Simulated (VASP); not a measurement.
Here is a VASP 6.6.1 calculation.

File INCAR:

```
PREC = Accurate ; ENCUT = 500
EDIFF = 1E-6 ; ISMEAR = 0
SIGMA = 0.1 ; LREAL = False
LASPH = True ; NELM = 120
ALGO = Normal ; ISIF = 2
LWAVE = False ; LCHARG = False
GGA = PE ; NBANDS = 22
GGA_COMPAT = False
```

Contents of KPOINTS:

```
regular mesh
0
Gamma
  4 4 4
```

Contents of POSCAR:

```
Te3Pd
1.0
    0.0000000000      4.1577595100      4.1577595100
    4.1577595100      0.0000000000      4.1577595100
    4.1577595100      4.1577595100      0.0000000000
Te Pd
3 1
Direct
    0.2500000000      0.2500000000      0.2500000000
    0.7500000000      0.7500000000      0.7500000000
    0.5000000000      0.5000000000      0.5000000000
    0.0000000000      0.0000000000      0.0000000000
```

Potentials or basis: VASP PAW PBE potentials, release 64 (Te, Pd).

Command:

```sh
$ cat potpaw_PBE.64/Te/POTCAR potpaw_PBE.64/Pd/POTCAR > POTCAR
$ mpirun -np 1 vasp_std > vasp.out
```

Estimate the band gap on the k mesh.

zero (bands 14 and 15 overlap by 0.44 eV).

Predict the pressure.

-9.4 GPa.

Caveat: the cell stands under tension; spin-orbit coupling is left out, which moves the levels of the heavy elements.

The PBE single point behind this (4 atoms in its input) took 1.8 min of wall time on one MPI rank of Intel Xeon 8481C. The host was shared, so the time is rough.
